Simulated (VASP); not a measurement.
# Ni (Im-3m) in VASP: further runs, part 2 of 3

VASP 6.6.1.

## 4. Single point, revPBE

This run uses another cell than the first one: it holds 1 atom, not 2.

The input, INCAR:

```
SYSTEM = Ni
PREC     = Accurate       ! precision mode
ENCUT    = 520            ! plane-wave cutoff, eV
EDIFF    = 1E-6           ! SCF threshold, eV
ISMEAR   = -1             ! smearing method
SIGMA    = 0.1            ! smearing width, eV
LREAL    = .False.        ! projectors in reciprocal space
LASPH    = .True.         ! aspherical terms in the spheres
NELM     = 100            ! most SCF steps
ALGO     = Normal         ! electronic algorithm
ISIF     = 2              ! what is computed and relaxed
LWAVE    = .False.        ! write WAVECAR
LCHARG   = .False.        ! write CHGCAR
GGA      = RE             ! functional
NBANDS   = 11             ! bands
```

The input, KPOINTS:

```
Automatic mesh
0
Gamma
  16 16 16
  0 0 0
```

The input, POSCAR:

```
Ni
1.0
   -1.4075377952      1.4075377952      1.4075377952
    1.4075377952     -1.4075377952      1.4075377952
    1.4075377952      1.4075377952     -1.4075377952
Ni
1
Direct
    0.0000000000      0.0000000000      0.0000000000
```

Potentials or basis: VASP PAW PBE potentials, release 64 (Ni).

On the command line:

```sh
$ cat potpaw_PBE.64/Ni/POTCAR > POTCAR
$ mpirun -np 1 vasp_std > vasp.out
```

OUTCAR:

```text
SYSTEM = Ni
   PREC = Accurate
   ENCUT = 520
   EDIFF = 1E-6
   ISMEAR = -1
   LREAL = .False.
   LASPH = .True.
   NELM = 100
   ISIF = 2
   GGA = RE

 ion  position               nearest neighbor table
   1  0.000  0.000  0.000-

  LATTYP: Found a body centered cubic cell.
 ALAT       =     2.8150755904

  Lattice vectors:

 A1 = (  -1.4075377952,   1.4075377952,   1.4075377952)
 A2 = (   1.4075377952,  -1.4075377952,   1.4075377952)
 A3 = (   1.4075377952,   1.4075377952,  -1.4075377952)

Analysis of symmetry for initial positions (statically):
=====================================================================
 Subroutine PRICEL returns:
 Original cell was already a primitive cell.

 Routine SETGRP: Setting up the symmetry group for a
 body centered cubic supercell.

 Subroutine GETGRP returns: Found 48 space group operations
 (whereof 48 operations were pure point group operations)
 out of a pool of 48 trial point group operations.

The static configuration has the point symmetry O_h .

Analysis of symmetry for dynamics (positions and initial velocities):
=====================================================================
 Subroutine PRICEL returns:
 Original cell was already a primitive cell.

 Routine SETGRP: Setting up the symmetry group for a
 body centered cubic supercell.

 Subroutine GETGRP returns: Found 48 space group operations
 (whereof 48 operations were pure point group operations)
 out of a pool of 48 trial point group operations.

The dynamic configuration has the point symmetry O_h .

 Subroutine INISYM returns: Found 48 space group operations
 (whereof 48 operations are pure point group operations),
 and found     1 'primitive' translations

[... 107 lines left out ...]
   ISMEAR =    -1;   SIGMA  =   0.10  broadening in eV -4-tet -1-fermi 0-gaus
   EFERMI_NEDOS =   21; number of points for ismear=-14 and -15
   IALGO  =     38    algorithm
   IMIX   =      4    mixing-type and parameters
     AMIX     =   0.40;   BMIX     =  1.00
     AMIX_MAG =   1.60;   BMIX_MAG =  1.00
  volume/ion in A,a.u.               =      11.15        75.27
  Fermi-wavevector in a.u.,A,eV,Ry     =   1.578561  2.983048 33.903754  2.491856
  Thomas-Fermi vector in A             =   2.679073
   LORBIT       =      0    0 simple, 1 ext, 2 COOP (PROOUT), +10 PAW based schemes
   GGA     = RE    functional components
   LHFCALC =     F    Hartree Fock is set to
   AEXX    =    0.0000 exact exchange contribution
   IVDW    =     0    specifies the selected vdW correction
   LEPSILON=     F    determine dielectric tensor
   LRPA    =     F    only Hartree local field effects (RPA)
 non-spin polarized calculation
  energy-cutoff  :      520.00
  volume of cell :       11.15
 maximum number of plane-waves:       321
   NGX =  9   NGY =  9   NGZ =  9

 number of electron      10.0000000 magnetization

 number of electron       9.9999983 magnetization

 Free energy of the ion-electron system (eV)
  ---------------------------------------------------
  ext. energy  EPLUGINS =         0.00000000
  ---------------------------------------------------
  free energy    TOTEN  =        -4.98406042 eV

  energy without entropy =       -4.91120486  energy(sigma->0) =       -4.94763264

 E-fermi :   8.9448     XC(G=0): -13.0141

 val. band max:        8.9430273982   @ k =  -0.3750   0.4375   0.1875
 cond. band min:       8.9524188089   @ k =  -0.4375  -0.4375   0.2500
 fundamental gap:      0.0093914107
 Fermi energy:         8.9448375028

 k-point     1 :       0.0000    0.0000    0.0000
  band No.  band energies     occupation
      1       0.2912      2.00000
      2       7.1161      2.00000
      3       7.1161      2.00000
      4       7.1161      2.00000
      5       8.3866      1.99250
      6       8.3866      1.99250
      7      35.1216      0.00000
      8      35.1216      0.00000
      9      35.1216      0.00000
     10      39.8744      0.00000
     11      39.8744      0.00000
[... 309 lines left out ...]
 k-point    24 :       0.2500    0.1875   -0.0000
  band No.  band energies     occupation
      1       4.7690      2.00000
      2       6.3783      2.00000
      3       6.6820      2.00000
      4       8.1802      1.99904
      5       8.5929      1.94247
      6       9.8237      0.00030
      7      20.6947      0.00000
      8      22.8382      0.00000
      9      29.0696      0.00000
     10      35.4991      0.00000
     11      39.1370      0.00000

 [... further k-points ...]
[... 5 lines left out ...]
  --------------------------------------------------------------------------------------
  -------------------------------------------------------------------------------------
  Total        0.0095257      0.0095257      0.0095257     -0.0000000      0.0000000     -0.0000000
  in kB        1.3682526      1.3682526      1.3682526     -0.0000000      0.0000000     -0.0000000
  external PRESSURE =       1.3682526 kB  Pullay stress =       0.0000000 kB

 VOLUME and BASIS-vectors are now :
 -----------------------------------------------------------------------------
  energy-cutoff  :      520.00
  volume of cell :       11.15
      direct lattice vectors                 reciprocal lattice vectors
    -1.407537795  1.407537795  1.407537795     0.000000000  0.355230248  0.355230248
     1.407537795 -1.407537795  1.407537795     0.355230248  0.000000000  0.355230248
     1.407537795  1.407537795 -1.407537795     0.355230248  0.355230248  0.000000000

 POSITION                                       TOTAL-FORCE (eV/Angst)
 -----------------------------------------------------------------------------------
      0.00000      0.00000      0.00000        -0.000000      0.000000      0.000000
 -----------------------------------------------------------------------------------
    total drift:                                0.000000      0.000000      0.000000

  FREE ENERGIE OF THE ION-ELECTRON SYSTEM (eV)
  ---------------------------------------------------
  free  energy   TOTEN  =        -4.9840604161 eV

  energy  without entropy=       -4.9112048644  energy(sigma->0) =       -4.94763264
```

stdout:

```text
POSCAR found type information on POSCAR Ni
 POSCAR found :  1 types and       1 ions
 scaLAPACK will be used
 -----------------------------------------------------------------------------
|                                                                             |
|                                                                             |
|     You enforced a specific xc type in the INCAR file but a different       |
|     I HOPE YOU KNOW WHAT YOU ARE DOING!                                     |
|                                                                             |
 -----------------------------------------------------------------------------

 LDA part: xc-table for (Slater+PW92), standard interpolation
 POSCAR, INCAR and KPOINTS ok, starting setup
 FFT: planning ... GRIDC
 FFT: planning ... GRID_SOFT
 FFT: planning ... GRID
 WAVECAR not read
 entering main loop
```

Run time: 14 s. Hardware: 1 thread of Intel Xeon 8259CL, shared host; peak memory 0.13 GiB.

Results:

```
Free energy            : -4.9841 eV
Pressure               : 0.1 GPa
Band gap on the k mesh : zero (band 5 reaches 9.30 eV, above the bottom of band 6 at 8.33 eV)
```

Levels at points of the mesh, in eV from the Fermi level:
```
           k point  band 3  band 4  band 5  band 6  band 7  band 8
(0.00, 0.00, 0.00)   -1.83   -1.83   -0.56   -0.56   26.18   26.18
(0.50, 0.00, 0.00)   -0.60   -0.41    0.36    0.37    6.54   18.91
(0.50, 0.50, 0.50)    0.15    0.15    0.15    9.73    9.73    9.73
```

Caveat: the PAW data sets were made with another functional, which shifts forces and pressure a little; the run has no spin polarisation. Spin polarisation is off, so any magnetic state and its effect on volume and gap are missing.

## 5. Single point, revPBE (volume scaled by 0.88)

The input, INCAR:

```
SYSTEM = Ni
  PREC = Accurate
  ENCUT = 520
  EDIFF = 1E-7
  ISMEAR = -1
  SIGMA = 0.1
  LREAL = .FALSE.
  LASPH = .TRUE.
  NELM = 80
  ALGO = Normal
  ISIF = 2
  LWAVE = .FALSE.
  LCHARG = .FALSE.
  GGA = RE
  NBANDS = 11
```

The input, KPOINTS:

```
regular mesh
0
G
  18 18 18
  0 0 0
```

The input, POSCAR:

```
Ni
1.0
   -1.3488209083      1.3488209083      1.3488209083
    1.3488209083     -1.3488209083      1.3488209083
    1.3488209083      1.3488209083     -1.3488209083
Ni
1
Direct
    0.0000000000      0.0000000000      0.0000000000
```

On the command line:

```sh
$ cat potpaw_PBE.64/Ni/POTCAR > POTCAR
$ mpirun -np 1 vasp_std > vasp.out
```

Wall time 23 s (1 thread of Intel Xeon 8259CL, shared host); peak memory 0.14 GiB.

The run converged. Its results:

- Free energy: -4.8690 eV
- Pressure: 31.4 GPa
- Band gap on the k mesh: zero (band 5 reaches 11.28 eV, above the bottom of band 6 at 10.09 eV)

Levels at points of the mesh, in eV from the Fermi level:
```
           k point  band 2  band 3  band 4  band 5  band 6  band 7  band 8  band 9
(0.00, 0.00, 0.00)   -2.20   -2.20   -2.20   -0.67   -0.67   27.50   27.50   27.50
(0.50, 0.00, 0.00)   -3.30   -0.71   -0.48    0.17    0.46    7.54   20.05   21.78
(0.50, 0.50, 0.50)   -4.62    0.19    0.19    0.19   10.53   10.53   10.53   16.79
```

Caveat: the PAW data sets were made with another functional, which shifts forces and pressure a little; the run has no spin polarisation. Spin polarisation is off, so any magnetic state and its effect on volume and gap are missing.

(Continued in part 3 of 3.)
